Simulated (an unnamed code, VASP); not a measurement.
**NbP: VASP beside the unnamed code**

Contents of INCAR:

```
SYSTEM = NbP
PREC = Accurate ; ENCUT = 400
EDIFF = 1E-6 ; ISMEAR = -1
SIGMA = 0.05 ; LREAL = .False.
LASPH = .True. ; NELM = 120
ALGO = Normal ; ISIF = 2
LWAVE = .False. ; LCHARG = .False.
LDIPOL = .True. ; IDIPOL = 3
DIPOL = 0.5 0.5 0.500 ; GGA = PE
NBANDS = 36 ; GGA_COMPAT = .False.
NELMDL = -8
```

File KPOINTS:

```
Automatic mesh
0
Gamma
  8 8 1
  0 0 0
```

POSCAR

```
NbP
1.0
    3.3250000000      0.0000000000      0.0000000000
    0.0000000000      3.3250000000      0.0000000000
    0.0000000000      0.0000000000     20.6900000000
Nb P
3 3
Direct
    0.5000000000      0.5000000000      0.3624939584
    0.0000000000      0.5000000000      0.5000000000
    0.0000000000      0.0000000000      0.6375060416
    0.0000000000      0.0000000000      0.3624939584
    0.5000000000      0.0000000000      0.5000000000
    0.5000000000      0.5000000000      0.6375060416
```

File input.yaml:

```yaml
crystal:
  lattice:
    - [3.325, 0.0, 0.0]
    - [0.0, 3.325, 0.0]
    - [0.0, 0.0, 20.69]
  atoms:
    - { symbol: Nb, position: [0.5, 0.5, 0.3624939584] }
    - { symbol: P, position: [0.0, 0.0, 0.3624939584] }
    - { symbol: Nb, position: [0.0, 0.5, 0.5] }
    - { symbol: P, position: [0.5, 0.0, 0.5] }
    - { symbol: Nb, position: [0.0, 0.0, 0.6375060416] }
    - { symbol: P, position: [0.5, 0.5, 0.6375060416] }
hamiltonian:
  xc: pbe
  pseudopotentials: { kind: paw }
kpoints:
  mp_grid: { grid: [8, 8, 1] }
scf:
  occupations: { method: fermi_dirac, width: 0.05 }
output:
  forces: true
  eigenvalues: true
efield:
  axis: 3
  dipole_correction: true
  ramp_width: 0.04
```

Alike in both runs: task single point; functional PBE; k mesh 8 × 8 × 1; occupations fermi-dirac, width 0.05 eV; no spin polarisation.

|  | VASP | unnamed code |
| --- | --- | --- |
| version | VASP 6.6.1 | unnamed code |
| potentials or method | VASP PAW PBE potentials, release 64 (Nb_sv, P) | unnamed-code PAW |
| plane-wave cutoff (eV) | 400 | 420 |
| valence electrons in the cell | 54 | 54 |

|  | VASP | unnamed code | unnamed code less VASP |
| --- | --- | --- | --- |
| gap on the k mesh at the Fermi level (eV) | none | none | - |
| rms of the force components (eV/Å) | 0.348 | 0.347 | -0.0013 |

A gap of «none» marks a metal or a gap that the smearing closes. With one functional, cell and mesh, what is left measures potentials, basis and numerics.

Time and hardware:

|  | VASP | unnamed code |
| --- | --- | --- |
| wall time | not given | 7.3 s |
| run on | 1 core | 4 threads |
| processor | Intel Xeon 8259CL | Arm Neoverse V1 |
| launch command | `mpirun -np 1 vasp_std > vasp.out` | `dft run input.yaml --threads 4 --pin off --max-ram 11264MiB --backend cpu --events-out ev --progress --plain --runs-dir out` |

Each time is that of a single run on a shared host, so it is rough. A run may also have computed things that aren't shown. The unnamed code was a development build.
